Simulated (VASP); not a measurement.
A run of VASP 6.6.1 is set up as follows.

Contents of INCAR:

```
SYSTEM = Cs
PREC = Accurate ; ENCUT = 520
EDIFF = 1E-6 ; ISMEAR = -1
SIGMA = 0.05 ; LREAL = .FALSE.
LASPH = .TRUE. ; NELM = 60
ALGO = Normal ; ISIF = 2
LWAVE = .FALSE. ; LCHARG = .FALSE.
GGA = PE ; NBANDS = 10
```

File KPOINTS:

```
regular mesh
0
G
  13 13 13
  0 0 0
```

POSCAR

```
Cs
1.0
   -3.0225000000      3.0225000000      3.0225000000
    3.0225000000     -3.0225000000      3.0225000000
    3.0225000000      3.0225000000     -3.0225000000
Cs
1
Direct
    0.0000000000      0.0000000000      0.0000000000
```

Potentials or basis: VASP PAW PBE potentials, release 64 (Cs_sv).

Command:

```sh
$ cat potpaw_PBE.64/Cs_sv/POTCAR > POTCAR
$ mpirun -np 1 vasp_std > vasp.out
```

(1) Predict the band gap on the k mesh.

(2) Predict the pressure.

Results:

(1) zero (an odd number of electrons rules out a gap without spin polarisation).

(2) 0.1 GPa.

Caveat: spin-orbit coupling is left out, which moves the levels of the heavy elements.

Run time: the PBE single point behind this took 26 s of wall time on one MPI rank of Intel Xeon 6975P-C (Granite Rapids). The host was shared with other jobs, which can slow a run.
